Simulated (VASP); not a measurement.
# TiHSe2 in VASP: a series of runs

The runs below take TiHSe2 through single point, with PBE+D3(BJ).

Everything below comes from runs of VASP 6.6.1. Logs are shortened: lines on timing, memory, paths and dates and some standing lists are left out, and cuts for length are marked.

## Step 1: The cell of the first run

The cell holds a slab with vacuum, 4 atoms: a = 3.484 Å, b = 3.484 Å, c = 20.128 Å, α = 90.00°, β = 90.00°, γ = 120.00°.

## Step 2: Single point, PBE+D3(BJ), collinear spin

The input, INCAR:

```
  PREC = Accurate
  ENCUT = 400
  EDIFF = 1E-6
  ISMEAR = 0
  SIGMA = 0.1
  LREAL = False
  LASPH = True
  NELM = 200
  ALGO = Normal
  ISIF = 2
  LWAVE = False
  LCHARG = True
  ISPIN = 2
  MAGMOM = 0 0 0 1
  LORBIT = 11
  LMAXMIX = 4
  LDIPOL = True
  IDIPOL = 3
  DIPOL = 0.5 0.5 0.298
  GGA = PE
  IVDW = 12
  LELF = True
  LVHAR = True
  LVACPOTAV = True
  NBANDS = 24
  GGA_COMPAT = False
  NELMDL = -8
```

The input, KPOINTS:

```
Automatic mesh
0
Gamma
  9 9 1
```

The input, POSCAR:

```
TiHSe2
1.0
    3.4841060086      0.0000000000      0.0000000000
   -1.7420530043      3.0173243129      0.0000000000
    0.0000000000      0.0000000000     20.1284963018
Ti Se H
1 2 1
Direct
    0.0000000000      0.0000000000      0.2764363551
    0.3333333333      0.6666666667      0.3541494702
    0.6666666667      0.3333333333      0.1987232399
    0.6666666667      0.3333333333      0.3635888241
```

Potentials or basis: VASP PAW PBE potentials, release 64 (Ti_sv, Se, H).

On the command line:

```
cat potpaw_PBE.64/Ti_sv/POTCAR potpaw_PBE.64/Se/POTCAR potpaw_PBE.64/H/POTCAR > POTCAR
mpirun -np 1 vasp_std > vasp.out
```

OUTCAR:

```text
PREC = Accurate
   ENCUT = 400
   EDIFF = 1E-6
   ISMEAR = 0
   LREAL = False
   LASPH = True
   NELM = 200
   ISIF = 2
   ISPIN = 2
   LORBIT = 11
   GGA = PE
   IVDW = 12
   NELMDL = -8
 IVDW          = 12

 ion  position               nearest neighbor table
   1  0.000  0.000  0.276-   2 2.55   2 2.55   2 2.55   3 2.55   3 2.55   3 2.55
   2  0.333  0.667  0.354-   1 2.55   1 2.55   1 2.55
   3  0.667  0.333  0.199-   1 2.55   1 2.55   1 2.55
   4  0.667  0.333  0.364-

  LATTYP: Found a hexagonal cell.
 ALAT       =     3.4841060086
 C/A-ratio  =     5.7772341749

  Lattice vectors:

 A1 = (   3.4841060086,   0.0000000000,   0.0000000000)
 A2 = (  -1.7420530043,   3.0173243129,   0.0000000000)
 A3 = (   0.0000000000,   0.0000000000,  20.1284963018)

Analysis of symmetry for initial positions (statically):
=====================================================================
 Subroutine PRICEL returns:
 Original cell was already a primitive cell.

 Routine SETGRP: Setting up the symmetry group for a
 hexagonal supercell.

 Subroutine GETGRP returns: Found  6 space group operations
 (whereof  6 operations were pure point group operations)
 out of a pool of 24 trial point group operations.

The static configuration has the point symmetry C_3v.

Analysis of symmetry for dynamics (positions and initial velocities):
=====================================================================
 Subroutine PRICEL returns:
 Original cell was already a primitive cell.

 Routine SETGRP: Setting up the symmetry group for a
 hexagonal supercell.

 Subroutine GETGRP returns: Found  6 space group operations
 (whereof  6 operations were pure point group operations)
 out of a pool of 24 trial point group operations.

The dynamic configuration has the point symmetry C_3v.

Analysis of structural, dynamic, and magnetic symmetry:
=====================================================================
 Subroutine PRICEL returns:
 Original cell was already a primitive cell.

 Routine SETGRP: Setting up the symmetry group for a
 hexagonal supercell.

 Subroutine GETGRP returns: Found  6 space group operations
 (whereof  6 operations were pure point group operations)
 out of a pool of 24 trial point group operations.

The overall configuration has the point symmetry C_3v.

 Subroutine INISYM returns: Found  6 space group operations
 (whereof  6 operations are pure point group operations),
 and found     1 'primitive' translations

----------------------------------------------------------------------------------------

                                     Primitive cell

  volume of cell :     211.6044

  direct lattice vectors                    reciprocal lattice vectors
     3.484106009  0.000000000  0.000000000     0.287017673  0.165709731  0.000000000
    -1.742053004  3.017324313  0.000000000     0.000000000  0.331419462  0.000000000
     0.000000000  0.000000000 20.128496302     0.000000000  0.000000000  0.049680810

  length of vectors
     3.484106009  3.484106009 20.128496302     0.331419462  0.331419462  0.049680810

  position of ions in fractional coordinates (direct lattice)
     0.000000000  0.000000000  0.276436355
     0.333333333  0.666666667  0.354149470
     0.666666667  0.333333333  0.198723240
     0.666666667  0.333333333  0.363588824

  ion indices of the primitive-cell ions
   primitive index   ion index
                 1           1
                 2           2
                 3           3
                 4           4

----------------------------------------------------------------------------------------

 KPOINTS: Automatic mesh

Automatic generation of k-mesh.
 Grid dimensions read from file:
 generate k-points for:    9    9    1

 Generating k-lattice:

  Cartesian coordinates                     Fractional coordinates (reciprocal lattice)
     0.031890853  0.018412192  0.000000000     0.111111111 -0.000000000  0.000000000
     0.000000000  0.036824385  0.000000000     0.000000000  0.111111111  0.000000000
     0.000000000  0.000000000  0.049680810     0.000000000  0.000000000  1.000000000

  Length of vectors
     0.036824385  0.036824385  0.049680810

  Shift w.r.t. Gamma in fractional coordinates (k-lattice)
     0.000000000  0.000000000  0.000000000

 Subroutine IBZKPT returns following result:
 ===========================================

 Found     12 irreducible k-points:

 Following reciprocal coordinates:
            Coordinates               Weight
  0.000000  0.000000  0.000000      1.000000
  0.111111  0.000000  0.000000      6.000000
  0.222222  0.000000  0.000000      6.000000
  0.333333  0.000000  0.000000      6.000000
  0.444444  0.000000  0.000000      6.000000
  0.111111  0.111111  0.000000      6.000000
  0.222222  0.111111  0.000000     12.000000
  0.333333  0.111111  0.000000     12.000000
  0.444444  0.111111  0.000000      6.000000
  0.222222  0.222222  0.000000      6.000000
  0.333333  0.222222  0.000000     12.000000
  0.333333  0.333333  0.000000      2.000000
   k-points           NKPTS =     12   k-points in BZ     NKDIM =     12   number of bands    NBANDS=     24
   number of dos      NEDOS =    301   number of ions     NIONS =      4
   total plane-waves  NPLWV =  80640
   dimension x,y,z NGX =    24 NGY =   24 NGZ =  140
   dimension x,y,z NGXF=    48 NGYF=   48 NGZF=  280
   ions per type =               1   2   1
   NGX,Y,Z   is equivalent  to a cutoff of  11.45, 11.45, 11.56 a.u.
   NGXF,Y,Z  is equivalent  to a cutoff of  22.90, 22.90, 23.13 a.u.
 SYSTEM =  unknown system
   PREC   = accura    normal or accurate (medium, high low for compatibility)
   ISTART =      0    job   : 0-new  1-cont  2-samecut
   ICHARG =      2    charge: 1-file 2-atom 10-const
   ISPIN  =      2    spin polarized calculation?
   LNONCOLLINEAR =      F non collinear calculations
   LSORBIT =      F    spin-orbit coupling
   LASPH  =      T    aspherical Exc in radial PAW
   ENCUT  =  400.0 eV  29.40 Ry    5.42 a.u.   5.68  5.68 32.82*2*pi/ulx,y,z
   NELM   =    200;   NELMIN=  2; NELMDL= -8     # of ELM steps
   EDIFF  = 0.1E-05   stopping-criterion for ELM
   LREAL  =      F    real-space projection
   EDIFFG = 0.1E-04   stopping-criterion for IOM
   NSW    =      0    number of steps for IOM
   IBRION =     -1    ionic relax: 0-MD 1-quasi-New 2-CG
   NFREE  =      0    steps in history (QN), initial steepest desc. (CG)
   ISIF   =      2    stress and relaxation
   ISYM   =      2    0-nonsym 1-usesym 2-fastsym
   POTIM  = 0.5000    time-step for ionic-motion
   TEBEG  =    0.0;   TEEND  =   0.0 temperature during run
   PSTRESS=    0.0 pullay stress
   NELECT =      25.0000    total number of electrons
   NUPDOWN=      -1.0000    fix difference up-down
   EMIN   =  10.00;   EMAX   =-10.00  energy-range for DOS
   EFERMI =   0.00;   METHOD = LEGACY
   ISMEAR =     0;   SIGMA  =   0.10  broadening in eV -4-tet -1-fermi 0-gaus
   EFERMI_NEDOS =   21; number of points for ismear=-14 and -15
   IALGO  =     38    algorithm
   IMIX   =      4    mixing-type and parameters
     AMIX     =   0.40;   BMIX     =  1.00
     AMIX_MAG =   1.60;   BMIX_MAG =  1.00
  volume/ion in A,a.u.               =      52.90       356.99
  Fermi-wavevector in a.u.,A,eV,Ry     =   0.803304  1.518024  8.779803  0.645297
  Thomas-Fermi vector in A             =   1.911146
   LORBIT       =     11    0 simple, 1 ext, 2 COOP (PROOUT), +10 PAW based schemes
   GGA     = PE    functional components
   LHFCALC =     F    Hartree Fock is set to
   AEXX    =    0.0000 exact exchange contribution
   IVDW    =    12    specifies the selected vdW correction
   LEPSILON=     F    determine dielectric tensor
   LRPA    =     F    only Hartree local field effects (RPA)
 spin polarized calculation
 Gauss-broadening in eV      SIGMA  =   0.10
  energy-cutoff  :      400.00
  volume of cell :      211.60
 maximum number of plane-waves:      3868
 NGX is ok and might be reduce to    24
   NGX = 11   NGY = 11   NGZ = 65

 dipolmoment           0.000000      0.000000      0.000013 electrons x Angstroem

 number of electron      24.9999995 magnetization       0.1715297

 dipolmoment           0.000000      0.000000     -0.048704 electrons x Angstroem

 Free energy of the ion-electron system (eV)
  ---------------------------------------------------
  ext. energy  EPLUGINS =         0.00000000
  ---------------------------------------------------
  free energy    TOTEN  =       -19.56616145 eV

  energy without entropy =      -19.55258613  energy(sigma->0) =      -19.55937379

 E-fermi :  -1.3581     XC(G=0):  -3.6800

 val. band max:       -1.3980502443   @ k =   0.4444   0.1111   0.0000
 cond. band min:      -1.3485665256   @ k =   0.2222   0.1111   0.0000
 fundamental gap:      0.0494837188
 Fermi energy:        -1.3580998949

 spin component 1

 k-point     1 :       0.0000    0.0000    0.0000
  band No.  band energies     occupation
      1     -59.0866      1.00000
      2     -35.3614      1.00000
      3     -35.3614      1.00000
      4     -35.3165      1.00000
      5     -16.7973      1.00000
      6     -14.8055      1.00000
[... 16 lines left out ...]
     23       4.8839      0.00000
     24       5.8151      0.00000

 k-point     2 :       0.1111    0.0000    0.0000
  band No.  band energies     occupation
      1     -59.0855      1.00000
      2     -35.3740      1.00000
      3     -35.3642      1.00000
      4     -35.3136      1.00000
      5     -16.6534      1.00000
      6     -14.7140      1.00000
[... 16 lines left out ...]
     23       5.3672      0.00000
     24       5.5935      0.00000
[... 241 lines left out ...]
     23       7.0218      0.00000
     24       7.3480      0.00000

 k-point    12 :       0.3333    0.3333    0.0000
  band No.  band energies     occupation
      1     -59.0756      1.00000
      2     -35.4355      1.00000
      3     -35.4349      1.00000
      4     -35.2887      1.00000
      5     -14.9166      1.00000
      6     -13.7044      1.00000
[... 16 lines left out ...]
     23       7.5215      0.00000
     24       7.5631      0.00000
 Fermi energy:        -1.3580998949

 spin component 2

 k-point     1 :       0.0000    0.0000    0.0000
  band No.  band energies     occupation
      1     -58.9532      1.00000
      2     -35.2314      1.00000
      3     -35.2314      1.00000
      4     -35.1748      1.00000
      5     -16.7893      1.00000
      6     -14.8024      1.00000
[... 16 lines left out ...]
     23       4.8921      0.00000
     24       5.8291      0.00000

 k-point     2 :       0.1111    0.0000    0.0000
  band No.  band energies     occupation
      1     -58.9521      1.00000
      2     -35.2441      1.00000
      3     -35.2342      1.00000
      4     -35.1719      1.00000
      5     -16.6456      1.00000
      6     -14.7110      1.00000
[... 16 lines left out ...]
     23       5.3768      0.00000
     24       5.6283      0.00000
[... 241 lines left out ...]
     23       7.0208      0.00000
     24       7.3420      0.00000

 k-point    12 :       0.3333    0.3333    0.0000
  band No.  band energies     occupation
      1     -58.9422      1.00000
      2     -35.3059      1.00000
      3     -35.3054      1.00000
      4     -35.1467      1.00000
      5     -14.9118      1.00000
      6     -13.7040      1.00000
[... 16 lines left out ...]
     23       7.5338      0.00000
     24       7.5682      0.00000

------------------------ aborting loop because EDIFF is reached ----------------------------------------

 Edisp (eV)   -1.03193

 E8    (eV) :    -0.4606

  FORCE on cell =-STRESS in cart. coord.  units (eV):
  Direction    XX          YY          ZZ          XY          YZ          ZX
  --------------------------------------------------------------------------------------
  -------------------------------------------------------------------------------------
  Total       1.17235     1.17235     1.62382     0.00000     0.00000     0.00000
  in kB       8.87654     8.87654    12.29483     0.00000     0.00000     0.00000
  external pressure =       10.02 kB  Pullay stress =        0.00 kB

 VOLUME and BASIS-vectors are now :
 -----------------------------------------------------------------------------
  energy-cutoff  :      400.00
  volume of cell :      211.60
      direct lattice vectors                 reciprocal lattice vectors
     3.484106009  0.000000000  0.000000000     0.287017673  0.165709731  0.000000000
    -1.742053004  3.017324313  0.000000000     0.000000000  0.331419462  0.000000000
     0.000000000  0.000000000 20.128496302     0.000000000  0.000000000  0.049680810

 POSITION                                       TOTAL-FORCE (eV/Angst)
 -----------------------------------------------------------------------------------
      0.00000      0.00000      5.56425         0.000000      0.000000     -1.684800
     -0.00000      2.01155      7.12850         0.000000     -0.000000      2.263254
      1.74205      1.00577      4.00000         0.000000      0.000000      0.228186
      1.74205      1.00577      7.31850        -0.000000      0.000000     -0.806640
 -----------------------------------------------------------------------------------
    total drift:                               -0.000000      0.000000     -0.000007

  FREE ENERGIE OF THE ION-ELECTRON SYSTEM (eV)
  ---------------------------------------------------
  free  energy   TOTEN  =       -20.5980926537 eV

  energy  without entropy=      -20.5845173279  energy(sigma->0) =      -20.59130499

 vacuum level on the upper side and lower side of the slab         2.771         3.610

 total charge

# of ion       s       p       d       tot
------------------------------------------
    1        2.177   6.141   1.930  10.248
    2        1.481   2.377   0.062   3.920
    3        1.474   2.355   0.037   3.866
    4        0.391   0.020   0.000   0.411
--------------------------------------------------
tot          5.523  10.893   2.029  18.445

 magnetization (x)

# of ion       s       p       d       tot
------------------------------------------
    1        0.002   0.002   0.133   0.136
    2       -0.001   0.000   0.002   0.001
    3       -0.000  -0.003   0.001  -0.002
    4       -0.003   0.000   0.000  -0.003
--------------------------------------------------
tot         -0.002  -0.001   0.136   0.133
```

Run time: 6.2 min. Hardware: 1 thread of Intel Xeon 8259CL, shared host; peak memory 0.37 GiB.

Results:

- Free energy: -20.5981 eV
- Largest force: 2.263 eV/Å
- Net moment: 0.17 μB per cell
- Site moments: Ti +0.14; Se +0.00, -0.00; H -0.00 μB
- Valence electrons inside the program's atomic spheres: Ti 10.25; Se 3.92, 3.87; H 0.41
- Dispersion energy per atom: -0.258 eV

Forces on the atoms (eV/Å):
```
Ti   0.000  0.000 -1.685
Se   0.000  0.000  2.263
Se   0.000  0.000  0.228
H    0.000  0.000 -0.807
```

(Continued in part 2 of 2.)
